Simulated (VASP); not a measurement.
# Co (Pm-3m) in VASP: a series of runs

The runs below take Co through single point, with PBE, HSE06.

All numbers are computed with VASP 6.6.1; they aren't measurements. Logs are shortened: lines on timing, memory, paths and dates and some standing lists are left out, and cuts for length are marked.

### Step 1. The cell of the first run

Symmetry: Pm-3m, No. 221, cubic system. Conventional cell: a = 2.285 Å, b = 2.285 Å, c = 2.285 Å, α = 90.00°, β = 90.00°, γ = 90.00°. Within 3.0 Å of Co (site symmetry m-3m) lie 6 Co at 2.28 Å.

This isn't the form of Co at room conditions, which is hcp.

### Step 2. Single point, PBE

INCAR

```
SYSTEM = Co
PREC = Accurate
ENCUT = 520
EDIFF = 1E-6
ISMEAR = -1
SIGMA = 0.1
LREAL = .False.
LASPH = .True.
NELM = 100
ALGO = Normal
ISIF = 2
LWAVE = .False.
LCHARG = .False.
GGA = PE
NBANDS = 10
```

KPOINTS

```
regular mesh
0
Gamma
  7 7 7
  0 0 0
```

POSCAR

```
Co
1.0
    2.2848713209      0.0000000000      0.0000000000
    0.0000000000      2.2848713209      0.0000000000
    0.0000000000      0.0000000000      2.2848713209
Co
1
Direct
    0.0000000000      0.0000000000      0.0000000000
```

Potentials or basis: VASP PAW PBE potentials, release 64 (Co).

The run is started by

```sh
> cat potpaw_PBE.64/Co/POTCAR > POTCAR
> mpirun -np 1 vasp_std > vasp.out
```

OUTCAR:

```text
SYSTEM = Co
   PREC = Accurate
   ENCUT = 520
   EDIFF = 1E-6
   ISMEAR = -1
   LREAL = .False.
   LASPH = .True.
   NELM = 100
   ISIF = 2
   GGA = PE

 ion  position               nearest neighbor table
   1  0.000  0.000  0.000-

  LATTYP: Found a simple cubic cell.
 ALAT       =     2.2848713209

  Lattice vectors:

 A1 = (   2.2848713209,   0.0000000000,   0.0000000000)
 A2 = (   0.0000000000,   2.2848713209,   0.0000000000)
 A3 = (   0.0000000000,   0.0000000000,   2.2848713209)

Analysis of symmetry for initial positions (statically):
=====================================================================
 Subroutine PRICEL returns:
 Original cell was already a primitive cell.

 Routine SETGRP: Setting up the symmetry group for a
 simple cubic supercell.

 Subroutine GETGRP returns: Found 48 space group operations
 (whereof 48 operations were pure point group operations)
 out of a pool of 48 trial point group operations.

The static configuration has the point symmetry O_h .

Analysis of symmetry for dynamics (positions and initial velocities):
=====================================================================
 Subroutine PRICEL returns:
 Original cell was already a primitive cell.

 Routine SETGRP: Setting up the symmetry group for a
 simple cubic supercell.

 Subroutine GETGRP returns: Found 48 space group operations
 (whereof 48 operations were pure point group operations)
 out of a pool of 48 trial point group operations.

The dynamic configuration has the point symmetry O_h .

 Subroutine INISYM returns: Found 48 space group operations
 (whereof 48 operations are pure point group operations),
 and found     1 'primitive' translations

----------------------------------------------------------------------------------------

                                     Primitive cell

  volume of cell :      11.9285

  direct lattice vectors                    reciprocal lattice vectors
     2.284871321  0.000000000  0.000000000     0.437661408  0.000000000  0.000000000
     0.000000000  2.284871321  0.000000000     0.000000000  0.437661408  0.000000000
     0.000000000  0.000000000  2.284871321     0.000000000  0.000000000  0.437661408

  length of vectors
     2.284871321  2.284871321  2.284871321     0.437661408  0.437661408  0.437661408

  position of ions in fractional coordinates (direct lattice)
     0.000000000  0.000000000  0.000000000

  ion indices of the primitive-cell ions
   primitive index   ion index
                 1           1

----------------------------------------------------------------------------------------

 KPOINTS: regular mesh

Automatic generation of k-mesh.
 Grid dimensions read from file:
 generate k-points for:    7    7    7

 Generating k-lattice:

  Cartesian coordinates                     Fractional coordinates (reciprocal lattice)
     0.062523058  0.000000000  0.000000000     0.142857143  0.000000000  0.000000000
     0.000000000  0.062523058  0.000000000     0.000000000  0.142857143  0.000000000
     0.000000000  0.000000000  0.062523058     0.000000000  0.000000000  0.142857143

  Length of vectors
     0.062523058  0.062523058  0.062523058

  Shift w.r.t. Gamma in fractional coordinates (k-lattice)
     0.000000000  0.000000000  0.000000000

 Subroutine IBZKPT returns following result:
 ===========================================

 Found     20 irreducible k-points:

 Following reciprocal coordinates:
            Coordinates               Weight
  0.000000  0.000000  0.000000      1.000000
  0.142857  0.000000  0.000000      6.000000
  0.285714  0.000000  0.000000      6.000000
  0.428571  0.000000  0.000000      6.000000
  0.142857  0.142857  0.000000     12.000000
  0.285714  0.142857  0.000000     24.000000
[... 12 lines left out ...]
  0.428571  0.428571  0.285714     24.000000
  0.428571  0.428571  0.428571      8.000000
   k-points           NKPTS =     20   k-points in BZ     NKDIM =     20   number of bands    NBANDS=     10
   number of dos      NEDOS =    301   number of ions     NIONS =      1
   total plane-waves  NPLWV =   5832
   dimension x,y,z NGX =    18 NGY =   18 NGZ =   18
   dimension x,y,z NGXF=    36 NGYF=   36 NGZF=   36
   ions per type =               1
   NGX,Y,Z   is equivalent  to a cutoff of  13.10, 13.10, 13.10 a.u.
   NGXF,Y,Z  is equivalent  to a cutoff of  26.19, 26.19, 26.19 a.u.
 SYSTEM =  Co
   PREC   = accura    normal or accurate (medium, high low for compatibility)
   ISTART =      0    job   : 0-new  1-cont  2-samecut
   ICHARG =      2    charge: 1-file 2-atom 10-const
   ISPIN  =      1    spin polarized calculation?
   LNONCOLLINEAR =      F non collinear calculations
   LSORBIT =      F    spin-orbit coupling
   LASPH  =      T    aspherical Exc in radial PAW
   ENCUT  =  520.0 eV  38.22 Ry    6.18 a.u.   4.25  4.25  4.25*2*pi/ulx,y,z
   NELM   =    100;   NELMIN=  2; NELMDL= -5     # of ELM steps
   EDIFF  = 0.1E-05   stopping-criterion for ELM
   LREAL  =      F    real-space projection
   EDIFFG = 0.1E-04   stopping-criterion for IOM
   NSW    =      0    number of steps for IOM
   IBRION =     -1    ionic relax: 0-MD 1-quasi-New 2-CG
   NFREE  =      0    steps in history (QN), initial steepest desc. (CG)
   ISIF   =      2    stress and relaxation
   ISYM   =      2    0-nonsym 1-usesym 2-fastsym
   POTIM  = 0.5000    time-step for ionic-motion
   TEBEG  =    0.0;   TEEND  =   0.0 temperature during run
   PSTRESS=    0.0 pullay stress
   NELECT =       9.0000    total number of electrons
   NUPDOWN=      -1.0000    fix difference up-down
   EMIN   =  10.00;   EMAX   =-10.00  energy-range for DOS
   EFERMI =   0.00;   METHOD = LEGACY
   ISMEAR =    -1;   SIGMA  =   0.10  broadening in eV -4-tet -1-fermi 0-gaus
   EFERMI_NEDOS =   21; number of points for ismear=-14 and -15
   IALGO  =     38    algorithm
   IMIX   =      4    mixing-type and parameters
     AMIX     =   0.40;   BMIX     =  1.00
     AMIX_MAG =   1.60;   BMIX_MAG =  1.00
  volume/ion in A,a.u.               =      11.93        80.50
  Fermi-wavevector in a.u.,A,eV,Ry     =   1.490369  2.816390 30.221273  2.221201
  Thomas-Fermi vector in A             =   2.603160
   LORBIT       =      0    0 simple, 1 ext, 2 COOP (PROOUT), +10 PAW based schemes
   GGA     = PE    functional components
   LHFCALC =     F    Hartree Fock is set to
   AEXX    =    0.0000 exact exchange contribution
   IVDW    =     0    specifies the selected vdW correction
   LEPSILON=     F    determine dielectric tensor
   LRPA    =     F    only Hartree local field effects (RPA)
 non-spin polarized calculation
  energy-cutoff  :      520.00
  volume of cell :       11.93
 maximum number of plane-waves:       341
 NGX is ok and might be reduce to    18
   NGX =  9   NGY =  9   NGZ =  9

 number of electron       9.0000005 magnetization

 Free energy of the ion-electron system (eV)
  ---------------------------------------------------
  ext. energy  EPLUGINS =         0.00000000
  ---------------------------------------------------
  free energy    TOTEN  =        -6.07163503 eV

  energy without entropy =       -5.98074936  energy(sigma->0) =       -6.02619219

 E-fermi :   8.8914     XC(G=0): -12.7587

 val. band max:        8.8889459239   @ k =   0.1429   0.1429   0.1429
 cond. band min:       8.9112847111   @ k =   0.1429   0.1429   0.1429
 fundamental gap:      0.0223387873
 Fermi energy:         8.8914043327

 k-point     1 :       0.0000    0.0000    0.0000
  band No.  band energies     occupation
      1       0.7381      2.00000
      2       5.3626      2.00000
      3       5.3626      2.00000
      4       9.4041      0.01180
      5       9.4041      0.01180
      6       9.4041      0.01180
      7      29.1995      0.00000
      8      29.1995      0.00000
      9      29.1995      0.00000
     10      33.2408      0.00000

 k-point     2 :       0.1429    0.0000    0.0000
  band No.  band energies     occupation
      1       1.3632      2.00000
      2       5.4605      2.00000
      3       5.6833      2.00000
      4       9.1352      0.16064
      5       9.1352      0.16064
      6       9.4258      0.00951
      7      24.2923      0.00000
      8      30.0719      0.00000
      9      30.0719      0.00000
     10      33.2466      0.00000

 k-point     3 :       0.2857    0.0000    0.0000
  band No.  band energies     occupation
      1       3.0223      2.00000
      2       5.6863      2.00000
      3       6.5111      2.00000
      4       8.5702      1.92257
      5       8.5702      1.92257
      6       9.4748      0.00584
      7      18.5898      0.00000
      8      32.4565      0.00000
      9      32.4565      0.00000
     10      33.2599      0.00000

 k-point     4 :       0.4286    0.0000    0.0000
  band No.  band energies     occupation
      1       4.7818      2.00000
      2       5.8737      2.00000
      3       7.5317      2.00000
      4       8.1500      1.99880
      5       8.1500      1.99880
      6       9.5143      0.00393
      7      14.4736      0.00000
      8      33.2716      0.00000
      9      35.8519      0.00000
     10      35.8521      0.00000

 k-point     5 :       0.1429    0.1429    0.0000
  band No.  band energies     occupation
      1       1.9687      2.00000
      2       5.6618      2.00000
      3       5.9105      2.00000
      4       8.8593      1.15911
      5       9.1245      0.17714
      6       9.2034      0.08459
      7      24.4215      0.00000
      8      25.5005      0.00000
      9      30.9256      0.00000
     10      34.3777      0.00000

 k-point     6 :       0.2857    0.1429    0.0000
  band No.  band energies     occupation
      1       3.5391      2.00000
      2       5.9230      2.00000
      3       6.6431      2.00000
      4       8.4524      1.97551
      5       8.6082      1.88880
      6       9.2320      0.06423
      7      19.0902      0.00000
      8      26.8356      0.00000
      9      33.2666      0.00000
     10      34.7392      0.00000
[... 131 lines left out ...]
 k-point    17 :       0.2857    0.2857    0.2857
  band No.  band energies     occupation
      1       5.3869      2.00000
      2       7.0926      2.00000
      3       7.0926      2.00000
      4       8.1489      1.99881
      5       8.1489      1.99881
      6      10.7169      0.00000
      7      22.2596      0.00000
      8      22.2596      0.00000
      9      24.5483      0.00000
     10      33.9161      0.00000

 k-point    18 :       0.4286    0.2857    0.2857
  band No.  band energies     occupation
      1       5.5361      2.00000
      2       6.6582      2.00000
      3       7.0331      2.00000
      4       8.1292      1.99902
      5       8.9489      0.72027
      6      13.4760      0.00000
      7      17.6398      0.00000
      8      25.2608      0.00000
      9      25.4154      0.00000
     10      29.4122      0.00000

 k-point    19 :       0.4286    0.4286    0.2857
  band No.  band energies     occupation
      1       5.3369      2.00000
      2       6.5190      2.00000
      3       6.5994      2.00000
      4       8.5493      1.93672
      5       9.9553      0.00005
      6      16.0071      0.00000
      7      18.8392      0.00000
      8      21.8907      0.00000
      9      24.0896      0.00000
     10      29.0226      0.00000

 k-point    20 :       0.4286    0.4286    0.4286
  band No.  band energies     occupation
      1       5.6696      2.00000
      2       5.9070      2.00000
      3       5.9070      2.00000
      4      10.0105      0.00003
      5      10.0105      0.00003
      6      18.6632      0.00000
      7      21.6843      0.00000
      8      21.6843      0.00000
      9      22.7074      0.00000
     10      27.8241      0.00000

------------------------ aborting loop because EDIFF is reached ----------------------------------------

  FORCE on cell =-STRESS in cart. coord.  units (eV):
  Direction    XX          YY          ZZ          XY          YZ          ZX
  --------------------------------------------------------------------------------------
  -------------------------------------------------------------------------------------
  Total       -0.0532096     -0.0532096     -0.0532096     -0.0000000      0.0000000     -0.0000000
  in kB       -7.1468668     -7.1468668     -7.1468668     -0.0000000      0.0000000     -0.0000000
  external PRESSURE =      -7.1468668 kB  Pullay stress =       0.0000000 kB

 VOLUME and BASIS-vectors are now :
 -----------------------------------------------------------------------------
  energy-cutoff  :      520.00
  volume of cell :       11.93
      direct lattice vectors                 reciprocal lattice vectors
     2.284871321  0.000000000  0.000000000     0.437661408  0.000000000  0.000000000
     0.000000000  2.284871321  0.000000000     0.000000000  0.437661408  0.000000000
     0.000000000  0.000000000  2.284871321     0.000000000  0.000000000  0.437661408

 POSITION                                       TOTAL-FORCE (eV/Angst)
 -----------------------------------------------------------------------------------
      0.00000      0.00000      0.00000         0.000000      0.000000      0.000000
 -----------------------------------------------------------------------------------
    total drift:                               -0.000000      0.000000      0.000000

  FREE ENERGIE OF THE ION-ELECTRON SYSTEM (eV)
  ---------------------------------------------------
  free  energy   TOTEN  =        -6.0716350254 eV

  energy  without entropy=       -5.9807493553  energy(sigma->0) =       -6.02619219
```

It took 6.6 s on 1 thread of Intel Xeon 8259CL, shared host; peak memory 0.12 GiB.

What came out:

```
Free energy            : -6.0716 eV
Pressure               : -0.7 GPa
Band gap on the k mesh : zero (an odd number of electrons rules out a gap without spin polarisation)
```

Levels at points of the mesh, in eV from the Fermi level:
| k point | band 1 | band 2 | band 3 | band 4 | band 5 | band 6 | band 7 | band 8 | band 9 |
| --- | --- | --- | --- | --- | --- | --- | --- | --- | --- |
| (0.00, 0.00, 0.00) | -8.15 | -3.53 | -3.53 | 0.51 | 0.51 | 0.51 | 20.31 | 20.31 | 20.31 |

Caveat: the k points lie up to 0.39 Å⁻¹ apart, too coarse for converged energies and pressures of a metal; the run has no spin polarisation. Spin polarisation is off, so any magnetic state and its effect on volume and gap are missing.

(Part 1 of 2 ends here.)
